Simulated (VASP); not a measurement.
# Ir (Fm-3m) in VASP: relaxation of cell and atoms with PBE+U

Aim: the relaxation of cell and atoms of Ir with PBE+U.

Everything below comes from runs of VASP 6.6.1. Logs are shortened: lines on timing, memory, paths and dates and some standing lists are left out, and cuts for length are marked.

## (1) The cell of the first run

It takes space group Fm-3m (No. 225, cubic). The conventional cell has a = 3.932 Å, b = 3.932 Å, c = 3.932 Å, α = 90.00°, β = 90.00°, γ = 90.00°. Ir (site symmetry m-3m) has 12 Ir at 2.78 Å within 3.7 Å.

## (2) Relaxation of cell and atoms, PBE+U, non-collinear spin, zero start, spin-orbit coupling

File INCAR:

```
ALGO = Normal
EDIFF = 1E-7
EDIFFG = -0.01
ENCUT = 500
GGA = PE
GGA_COMPAT = F
IBRION = 2
ISIF = 3
ISMEAR = 1
LASPH = T
LCHARG = F
LDAU = T
LDAUJ = 0
LDAUL = 2
LDAUPRINT = 1
LDAUTYPE = 2
LDAUU = 1
LMAXMIX = 4
LNONCOLLINEAR = T
LORBIT = 11
LORBMOM = T
LREAL = F
LSORBIT = T
LWAVE = F
MAGMOM = 0 0 0
NELM = 200
NELMIN = 4
NSW = 60
PREC = Accurate
SIGMA = 0.15
```

File KPOINTS:

```
k-points
0
Gamma
  8 8 8
```

File POSCAR:

```
Ir
1.0
    0.0000000000      1.9661018100      1.9661018100
    1.9661018100      0.0000000000      1.9661018100
    1.9661018100      1.9661018100      0.0000000000
Ir
1
Direct
    0.0000000000      0.0000000000      0.0000000000
```

Potentials or basis: VASP PAW PBE potentials, release 64 (Ir).

On the command line:

```sh
> cat potpaw_PBE.64/Ir/POTCAR > POTCAR
> mpirun -np 1 vasp_ncl > vasp.out
```

OUTCAR:

```text
EDIFF = 1E-7
   EDIFFG = -0.01
   ENCUT = 500
   GGA = PE
   IBRION = 2
   ISIF = 3
   ISMEAR = 1
   LASPH = T
   LNONCOLLINEAR = T
   LORBIT = 11
   LREAL = F
   LSORBIT = T
   NELM = 200
   NELMIN = 4
   NSW = 60
   PREC = Accurate

 ion  position               nearest neighbor table
   1  0.000  0.000  0.000-

  LATTYP: Found a face centered cubic cell.
 ALAT       =     3.9322036200

  Lattice vectors:

 A1 = (   0.0000000000,   1.9661018100,   1.9661018100)
 A2 = (   1.9661018100,   0.0000000000,   1.9661018100)
 A3 = (   1.9661018100,   1.9661018100,   0.0000000000)

Analysis of symmetry for initial positions (statically):
=====================================================================
 Subroutine PRICEL returns:
 Original cell was already a primitive cell.

 Routine SETGRP: Setting up the symmetry group for a
 face centered cubic supercell.

 Subroutine GETGRP returns: Found 48 space group operations
 (whereof 48 operations were pure point group operations)
 out of a pool of 48 trial point group operations.

The static configuration has the point symmetry O_h .

Analysis of symmetry for dynamics (positions and initial velocities):
=====================================================================
 Subroutine PRICEL returns:
 Original cell was already a primitive cell.

 Routine SETGRP: Setting up the symmetry group for a
 face centered cubic supercell.

 Subroutine GETGRP returns: Found 48 space group operations
 (whereof 48 operations were pure point group operations)
 out of a pool of 48 trial point group operations.

The dynamic configuration has the point symmetry O_h .

Analysis of structural, dynamic, and magnetic symmetry:
=====================================================================
 Subroutine PRICEL returns:
 Original cell was already a primitive cell.

 Routine SETGRP: Setting up the symmetry group for a
 face centered cubic supercell.

 Subroutine GETGRP returns: Found 48 space group operations
 (whereof 48 operations were pure point group operations)
 out of a pool of 48 trial point group operations.

The overall configuration has the point symmetry O_h .

 Subroutine INISYM returns: Found 48 space group operations
 (whereof 48 operations are pure point group operations),
 and found     1 'primitive' translations

----------------------------------------------------------------------------------------

                                     Primitive cell

  volume of cell :      15.2002

  direct lattice vectors                    reciprocal lattice vectors
     0.000000000  1.966101810  1.966101810    -0.254310330  0.254310330  0.254310330
     1.966101810  0.000000000  1.966101810     0.254310330 -0.254310330  0.254310330
     1.966101810  1.966101810  0.000000000     0.254310330  0.254310330 -0.254310330

  length of vectors
     2.780487845  2.780487845  2.780487845     0.440478412  0.440478412  0.440478412

  position of ions in fractional coordinates (direct lattice)
     0.000000000  0.000000000  0.000000000

  ion indices of the primitive-cell ions
   primitive index   ion index
                 1           1

----------------------------------------------------------------------------------------

 KPOINTS: k-points

Automatic generation of k-mesh.
[... 128 lines left out ...]
  --------------------------------------------------------------------------------------
  -------------------------------------------------------------------------------------
  Total       -1.3247090     -1.3247090     -1.3247090     -0.0000000     -0.0000000      0.0000000
  in kB     -139.6313902   -139.6313902   -139.6313902     -0.0000000     -0.0000000      0.0000000
  external PRESSURE =    -139.6313902 kB  Pullay stress =       0.0000000 kB
[... 28 lines left out ...]
 number of electron       9.0000000 magnetization       0.0000000     -0.0000000      0.0000000

 number of electron       9.0000000 magnetization      -0.0000000      0.0000000     -0.0000000

 E-fermi :  12.5839     XC(G=0): -14.7428

 val. band max:       12.5831182001   @ k =   0.3750   0.1250   0.0000
 cond. band min:      12.6899482470   @ k =  -0.3750   0.2500   0.0000
 fundamental gap:      0.1068300469
 Fermi energy:        12.5839012572

 k-point     1 :       0.0000    0.0000    0.0000
  band No.  band energies     occupation
      1       0.2119      1.00000
      2       0.2119      1.00000
      3       7.4739      1.00000
      4       7.4739      1.00000
      5       7.4739      1.00000
      6       7.4739      1.00000
[... 555 lines left out ...]
--------------------------------------- Ionic step        5  -------------------------------------------

 number of electron       9.0000000 magnetization       0.0000000     -0.0000000      0.0000000

atom =   1  type =  1  l = 2

 onsite density matrix

spin component  1

  0.6605  0.0000  0.0000  0.0000  0.0000      0.0000 -0.0000  0.0000 -0.0000  0.0366
  0.0000  0.6605  0.0000  0.0000 -0.0000      0.0000  0.0000 -0.0000  0.0147 -0.0000
  0.0000  0.0000  0.7734 -0.0000 -0.0000     -0.0000  0.0000 -0.0000 -0.0000  0.0000
  0.0000  0.0000 -0.0000  0.6605  0.0000      0.0000 -0.0147  0.0000  0.0000 -0.0000
  0.0000 -0.0000 -0.0000  0.0000  0.7734     -0.0366  0.0000 -0.0000  0.0000 -0.0000
[... 19 lines left out ...]
  0.6605  0.0000  0.0000  0.0000 -0.0000      0.0000  0.0000 -0.0000  0.0000 -0.0366
  0.0000  0.6605  0.0000  0.0000 -0.0000     -0.0000  0.0000  0.0000 -0.0147  0.0000
  0.0000  0.0000  0.7734 -0.0000 -0.0000      0.0000 -0.0000 -0.0000  0.0000 -0.0000
  0.0000  0.0000 -0.0000  0.6605  0.0000     -0.0000  0.0147 -0.0000  0.0000  0.0000
 -0.0000 -0.0000 -0.0000  0.0000  0.7734      0.0366 -0.0000  0.0000 -0.0000 -0.0000

 occupancies and eigenvectors

  o =  0.6312  v = -0.5774 -0.0000 -0.0000  0.0000 -0.0000  0.0000 -0.5774  0.0000  0.0000 -0.0000      0.0000  0.0000  0.0000  0.0000 -0.0000 -0.0000  0.0000 -0.0000 -0.5774  0.0000
  o =  0.6312  v = -0.0000  0.5760 -0.0000 -0.0393  0.0000 -0.5760 -0.0000 -0.0000  0.0000 -0.0000      0.0000 -0.0393  0.0000 -0.5760 -0.0000  0.0393  0.0000 -0.0000 -0.0000 -0.0000
  o =  0.6578  v =  0.0011 -0.0913 -0.0041  0.4037 -0.0000 -0.4333  0.0243  0.0581  0.0075 -0.2833      0.0000  0.1920  0.0137  0.3420 -0.0005  0.5957  0.0075  0.0688 -0.0255 -0.2060
  o =  0.6578  v =  0.6090  0.0148 -0.1443  0.2329 -0.0000 -0.0013 -0.2175  0.1500  0.2628  0.0382      0.0000 -0.3133  0.0478  0.0161 -0.2896 -0.0804  0.2628  0.0085 -0.3915 -0.0006
  o =  0.6578  v =  0.4512 -0.0061  0.1560 -0.3665 -0.0000  0.0132 -0.3051 -0.2350 -0.2842 -0.0584      0.0000  0.4894 -0.0436 -0.0192 -0.2146  0.1229 -0.2842 -0.0070 -0.1461  0.0063
  o =  0.6578  v =  0.0696 -0.0889  0.2512  0.3313 -0.0000 -0.0671 -0.2813  0.2101 -0.4575  0.0488      0.0000 -0.4340 -0.1354 -0.0218 -0.0331 -0.1027 -0.4575 -0.0304  0.2117 -0.0319
  o =  0.7908  v =  0.0773  0.1334 -0.0496  0.0554  0.0000  0.2696 -0.0301 -0.0368 -0.0136  0.2856      0.0000  0.0352 -0.0312 -0.1362  0.2438  0.0905 -0.0136  0.0052 -0.0472 -0.8504
  o =  0.7908  v = -0.2851  0.0383 -0.0320  0.0133 -0.0000  0.0727  0.1491 -0.0044 -0.0088  0.0764      0.0000  0.0109 -0.0239 -0.0343 -0.8994  0.0242 -0.0088 -0.0073  0.1360 -0.2292
  o =  0.7908  v =  0.0073  0.0404 -0.6168  0.0399  0.0000 -0.0184  0.1745 -0.1704 -0.1693 -0.0436      0.0000 -0.0537 -0.6490  0.0588  0.0230 -0.0138 -0.1693 -0.1806 -0.1818  0.0580
  o =  0.7908  v = -0.0034 -0.0967  0.2314  0.2263 -0.0000 -0.0067  0.0276 -0.8308  0.0635 -0.0114      0.0000 -0.2299 -0.0942 -0.0900 -0.0107 -0.0036  0.0635  0.3401 -0.0242  0.0211

 number of electron       9.0000000 magnetization      -0.0000000      0.0000000     -0.0000000

 Free energy of the ion-electron system (eV)
  ---------------------------------------------------
  ext. energy  EPLUGINS =         0.00000000
  ---------------------------------------------------
  free energy    TOTEN  =        -8.14689334 eV

  energy without entropy =       -8.14424525  energy(sigma->0) =       -8.14601065

 E-fermi :   9.8420     XC(G=0): -13.8337

 val. band max:        9.8272917402   @ k =   0.3750   0.1250   0.0000
 cond. band min:       9.8561686162   @ k =  -0.3750   0.1250   0.0000
 fundamental gap:      0.0288768760
 Fermi energy:         9.8420014549

 k-point     1 :       0.0000    0.0000    0.0000
  band No.  band energies     occupation
      1      -0.8680      1.00000
      2      -0.8680      1.00000
      3       5.7026      1.00000
      4       5.7026      1.00000
      5       5.7026      1.00000
      6       5.7026      1.00000
[... 475 lines left out ...]
  FREE ENERGIE OF THE ION-ELECTRON SYSTEM (eV)
  ---------------------------------------------------
  free  energy   TOTEN  =        -8.1468933442 eV

  energy  without entropy=       -8.1442452467  energy(sigma->0) =       -8.14601065

 reached required accuracy - stopping structural energy minimisation

 orbital moment (x)

 # of ion     p       d       tot
 ----------------------------------------
  1        -0.000  -0.000  -0.000
 ----------------------------------------
           -0.000  -0.000  -0.000

 orbital moment (y)

 # of ion     p       d       tot
 ----------------------------------------
  1         0.000   0.000   0.000
 ----------------------------------------
            0.000   0.000   0.000

 orbital moment (z)

 # of ion     p       d       tot
 ----------------------------------------
  1         0.000   0.000   0.000
 ----------------------------------------
            0.000   0.000   0.000

 Spin-Orbit-Coupling matrix elements

 Ion:    1  E_soc:     -0.7975571
 l=   1
     0.0000000    -0.0375519    -0.0375519
    -0.0375519     0.0000000    -0.0375519
    -0.0375519    -0.0375519     0.0000000
 l=   2
     0.0000000    -0.0161098     0.0000000    -0.0161098    -0.0792645
    -0.0161098     0.0000000    -0.0594484    -0.0161098    -0.0198161
     0.0000000    -0.0594484     0.0000000    -0.0594484     0.0000000
    -0.0161098    -0.0161098    -0.0594484     0.0000000    -0.0198161
    -0.0792645    -0.0198161     0.0000000    -0.0198161     0.0000000
 l=   3
     0.0000000     0.0000000     0.0000000     0.0000000     0.0000000     0.0000000     0.0000000
     0.0000000     0.0000000     0.0000000     0.0000000     0.0000000     0.0000000     0.0000000
     0.0000000     0.0000000     0.0000000     0.0000000     0.0000000     0.0000000     0.0000000
     0.0000000     0.0000000     0.0000000     0.0000000     0.0000000     0.0000000     0.0000000
     0.0000000     0.0000000     0.0000000     0.0000000     0.0000000     0.0000000     0.0000000
     0.0000000     0.0000000     0.0000000     0.0000000     0.0000000     0.0000000     0.0000000
     0.0000000     0.0000000     0.0000000     0.0000000     0.0000000     0.0000000     0.0000000

 total charge

# of ion       s       p       d       tot
------------------------------------------
    1        0.654   0.711   7.000   8.365

 magnetization (x)

# of ion       s       p       d       tot
------------------------------------------
    1       -0.000  -0.000   0.000   0.000

 magnetization (y)

# of ion       s       p       d       tot
------------------------------------------
    1        0.000   0.000  -0.000  -0.000

 magnetization (z)

# of ion       s       p       d       tot
------------------------------------------
    1        0.000   0.000  -0.000  -0.000
```

It used 61 s of CPU time on 1 thread of Intel Xeon 8481C, with other jobs on the host.

What came out:

- Free energy: -8.1469 eV
- Relaxed volume: 14.50 Å³/atom
- Relaxed cell: a = 2.737 Å, b = 2.737 Å, c = 2.737 Å, α = 60.00°, β = 60.00°, γ = 60.00°
- Space group after relaxing (to 0.1 Å): Fm-3m (No. 225)
- Energy gained by relaxing: 32.1 meV/atom
- Ionic steps: 5
- Pressure after relaxing: 0.1 GPa
- Net moment: 0.00 μB per cell
- Valence electrons inside the program's atomic spheres: Ir 8.37

Step by step:
| step | energy change (eV) | largest force (eV/Å) | pressure (GPa) | volume (Å³) |
| --- | --- | --- | --- | --- |
| 1 | 0.0000 | 0.0000 | -13.96 | 15.20 |
| 2 | 0.3737 | 0.0000 | 74.60 | 12.47 |
| 3 | -0.0320 | 0.0000 | -0.97 | 14.54 |
| 4 | -0.0321 | 0.0000 | -0.22 | 14.51 |
| 5 | -0.0321 | 0.0000 | 0.10 | 14.50 |

Final structure:
```xyz
1
Lattice="0.0000 1.9353 1.9353 1.9353 0.0000 1.9353 1.9353 1.9353 0.0000" Properties=species:S:1:pos:R:3 pbc="T T T"
Ir    0.0000    0.0000    0.0000
```

Moments on the atoms (μB; x, y, z):
```
Ir  0.00 0.00 0.00
```

Caveat: the U is typed as a test and isn't derived for this compound.
